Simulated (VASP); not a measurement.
# PrTaH2 (P6mm) in VASP: single point with PBE

Aim: the single point of PrTaH2 with PBE.

Program: VASP 6.6.1. These are calculated values, not measurements. Logs are shortened: lines on timing, memory, paths and dates and some standing lists are left out, and cuts for length are marked.

## Step 1: The cell of the first run

The structure is hexagonal, space group P6mm (No. 183). The conventional cell has a = 4.051 Å, b = 4.051 Å, c = 4.869 Å, α = 90.00°, β = 90.00°, γ = 120.00°. Within 3.0 Å of Pr (site symmetry 6mm) lie 2 Ta at 2.30 to 2.57 Å and 6 H at 2.37 Å. Ta (site symmetry 6mm) has 2 Pr at 2.30 to 2.57 Å within 3.0 Å. Within 3.1 Å of H (site symmetry 3m) lie 3 H at 2.34 Å and 3 Pr at 2.37 Å and 3 Ta at 3.01 Å.

## Step 2: Single point, PBE

The input, INCAR:

```
PREC = Accurate ; ENCUT = 520
EDIFF = 1E-6 ; ISMEAR = 0
SIGMA = 0.1 ; LREAL = False
LASPH = True ; NELM = 100
ALGO = Normal ; ISIF = 2
LWAVE = False ; LCHARG = False
GGA = PE ; NBANDS = 21
```

The input, KPOINTS:

```
regular mesh
0
Gamma
  6 6 4
```

The input, POSCAR:

```
PrTaH2
1.0
    4.0505064600      0.0000000000      0.0000000000
   -2.0252532300      3.5078414900      0.0000000000
    0.0000000000      0.0000000000      4.8689265000
Pr Ta H
1 1 2
Direct
    0.0000000000      0.0000000000      0.8941763700
    0.0000000000      0.0000000000      0.4219876600
    0.3333333300      0.6666666700      0.8113281800
    0.6666666700      0.3333333300      0.8113281800
```

Potentials or basis: VASP PAW PBE potentials, release 64 (Pr, Ta_pv, H).

Run with:

```bash
cat potpaw_PBE.64/Pr/POTCAR potpaw_PBE.64/Ta_pv/POTCAR potpaw_PBE.64/H/POTCAR > POTCAR
mpirun -np 1 vasp_std > vasp.out
```

OUTCAR:

```text
PREC = Accurate
   ENCUT = 520
   EDIFF = 1E-6
   ISMEAR = 0
   LREAL = False
   LASPH = True
   NELM = 100
   ISIF = 2
   GGA = PE

 ion  position               nearest neighbor table
   1  0.000  0.000  0.894-   2 2.30   2 2.57
   2  0.000  0.000  0.422-   1 2.30   1 2.57
   3  0.333  0.667  0.811-
   4  0.667  0.333  0.811-

  LATTYP: Found a hexagonal cell.
 ALAT       =     4.0505064600
 C/A-ratio  =     1.2020537550

  Lattice vectors:

 A1 = (   4.0505064600,   0.0000000000,   0.0000000000)
 A2 = (  -2.0252532300,   3.5078414900,   0.0000000000)
 A3 = (   0.0000000000,   0.0000000000,   4.8689265000)

Analysis of symmetry for initial positions (statically):
=====================================================================
 Subroutine PRICEL returns:
 Original cell was already a primitive cell.

 Routine SETGRP: Setting up the symmetry group for a
 hexagonal supercell.

 Subroutine GETGRP returns: Found 12 space group operations
 (whereof 12 operations were pure point group operations)
 out of a pool of 24 trial point group operations.

The static configuration has the point symmetry C_6v.

Analysis of symmetry for dynamics (positions and initial velocities):
=====================================================================
 Subroutine PRICEL returns:
 Original cell was already a primitive cell.

 Routine SETGRP: Setting up the symmetry group for a
 hexagonal supercell.

 Subroutine GETGRP returns: Found 12 space group operations
 (whereof 12 operations were pure point group operations)
 out of a pool of 24 trial point group operations.

The dynamic configuration has the point symmetry C_6v.

 Subroutine INISYM returns: Found 12 space group operations
 (whereof 12 operations are pure point group operations),
 and found     1 'primitive' translations

----------------------------------------------------------------------------------------

                                     Primitive cell

  volume of cell :      69.1803

  direct lattice vectors                    reciprocal lattice vectors
     4.050506460  0.000000000  0.000000000     0.246882707  0.142537798  0.000000000
    -2.025253230  3.507841490  0.000000000     0.000000000  0.285075595  0.000000000
     0.000000000  0.000000000  4.868926500     0.000000000  0.000000000  0.205384082

[... 79 lines left out ...]
   LSORBIT =      F    spin-orbit coupling
   LASPH  =      T    aspherical Exc in radial PAW
   ENCUT  =  520.0 eV  38.22 Ry    6.18 a.u.   7.53  7.53  9.05*2*pi/ulx,y,z
   NELM   =    100;   NELMIN=  2; NELMDL= -5     # of ELM steps
   EDIFF  = 0.1E-05   stopping-criterion for ELM
   LREAL  =      F    real-space projection
   EDIFFG = 0.1E-04   stopping-criterion for IOM
   NSW    =      0    number of steps for IOM
   IBRION =     -1    ionic relax: 0-MD 1-quasi-New 2-CG
   NFREE  =      0    steps in history (QN), initial steepest desc. (CG)
   ISIF   =      2    stress and relaxation
   ISYM   =      2    0-nonsym 1-usesym 2-fastsym
   POTIM  = 0.5000    time-step for ionic-motion
   TEBEG  =    0.0;   TEEND  =   0.0 temperature during run
   PSTRESS=    0.0 pullay stress
   NELECT =      26.0000    total number of electrons
   NUPDOWN=      -1.0000    fix difference up-down
   EMIN   =  10.00;   EMAX   =-10.00  energy-range for DOS
   EFERMI =   0.00;   METHOD = LEGACY
   ISMEAR =     0;   SIGMA  =   0.10  broadening in eV -4-tet -1-fermi 0-gaus
   EFERMI_NEDOS =   21; number of points for ismear=-14 and -15
   IALGO  =     38    algorithm
   IMIX   =      4    mixing-type and parameters
     AMIX     =   0.40;   BMIX     =  1.00
     AMIX_MAG =   1.60;   BMIX_MAG =  1.00
  volume/ion in A,a.u.               =      17.30       116.71
  Fermi-wavevector in a.u.,A,eV,Ry     =   1.181422  2.232564 18.990445  1.395758
  Thomas-Fermi vector in A             =   2.317696
   LORBIT       =      0    0 simple, 1 ext, 2 COOP (PROOUT), +10 PAW based schemes
   GGA     = PE    functional components
   LHFCALC =     F    Hartree Fock is set to
   AEXX    =    0.0000 exact exchange contribution
   IVDW    =     0    specifies the selected vdW correction
   LEPSILON=     F    determine dielectric tensor
   LRPA    =     F    only Hartree local field effects (RPA)
 non-spin polarized calculation
 Gauss-broadening in eV      SIGMA  =   0.10
  energy-cutoff  :      520.00
  volume of cell :       69.18
 maximum number of plane-waves:      1888
   NGX = 15   NGY = 15   NGZ = 19

 number of electron      26.0000002 magnetization

 Free energy of the ion-electron system (eV)
  ---------------------------------------------------
  ext. energy  EPLUGINS =         0.00000000
  ---------------------------------------------------
  free energy    TOTEN  =       -19.58304825 eV

  energy without entropy =      -19.55009796  energy(sigma->0) =      -19.56657311

 E-fermi :   3.3793     XC(G=0):  -9.9374

 val. band max:        3.3644003154   @ k =   0.0000   0.0000   0.0000
 cond. band min:       3.4148491452   @ k =   0.3333   0.0000   0.2500
 fundamental gap:      0.0504488298
 Fermi energy:         3.3792912839

 k-point     1 :       0.0000    0.0000    0.0000
  band No.  band energies     occupation
      1     -32.0635      2.00000
      2     -31.1513      2.00000
      3     -31.1513      2.00000
      4     -30.8417      2.00000
      5     -13.4990      2.00000
      6     -13.4990      2.00000
[... 493 lines left out ...]
     20       5.5701      0.00000
     21       5.5701      0.00000

------------------------ aborting loop because EDIFF is reached ----------------------------------------

  FORCE on cell =-STRESS in cart. coord.  units (eV):
  Direction    XX          YY          ZZ          XY          YZ          ZX
  --------------------------------------------------------------------------------------
  -------------------------------------------------------------------------------------
  Total       -5.7281082     -5.7281082      9.9738524      0.0000000      0.0000000     -0.0000000
  in kB     -132.6597838   -132.6597836    230.9888472      0.0000000      0.0000000     -0.0000000
  external PRESSURE =     -11.4435734 kB  Pullay stress =       0.0000000 kB

 VOLUME and BASIS-vectors are now :
 -----------------------------------------------------------------------------
  energy-cutoff  :      520.00
  volume of cell :       69.18
      direct lattice vectors                 reciprocal lattice vectors
     4.050506460  0.000000000  0.000000000     0.246882707  0.142537798  0.000000000
    -2.025253230  3.507841490  0.000000000     0.000000000  0.285075595  0.000000000
     0.000000000  0.000000000  4.868926500     0.000000000  0.000000000  0.205384082

 POSITION                                       TOTAL-FORCE (eV/Angst)
 -----------------------------------------------------------------------------------
      0.00000      0.00000      4.35368         0.000000     -0.000000      2.187685
      0.00000      0.00000      2.05463         0.000000     -0.000000     -2.157093
     -0.00000      2.33856      3.95030         0.000000     -0.000000     -0.015296
      2.02525      1.16928      3.95030        -0.000000      0.000000     -0.015296
 -----------------------------------------------------------------------------------
    total drift:                               -0.000000     -0.000000      0.000561

  FREE ENERGIE OF THE ION-ELECTRON SYSTEM (eV)
  ---------------------------------------------------
  free  energy   TOTEN  =       -19.5830482535 eV

  energy  without entropy=      -19.5500979585  energy(sigma->0) =      -19.56657311
```

It took 42 s on 1 thread of Intel Xeon Platinum 8488C (Sapphire Rapids), shared host; peak memory 0.2 GiB.

What came out:

```
Free energy            : -19.5830 eV
Pressure               : -1.1 GPa
Largest force          : 2.188 eV/Å
Band gap on the k mesh : zero (band 13 reaches 3.56 eV, above the bottom of band 14 at 3.31 eV)
```

Forces on the atoms (eV/Å):
```
Pr   0.000  0.000  2.188
Ta   0.000  0.000 -2.157
H    0.000  0.000 -0.015
H    0.000  0.000 -0.015
```

Stress tensor (GPa, compression positive):
```
-13.27   0.00   0.00
  0.00 -13.27   0.00
  0.00   0.00  23.10
```

Caveat: spin-orbit coupling is left out, which moves the levels of the heavy elements; without U or exact exchange the f levels are misplaced, which can close gaps and shift moments and volumes; forces of over 1 eV/Å act on the atoms, so gaps and moduli don't describe the material at rest.
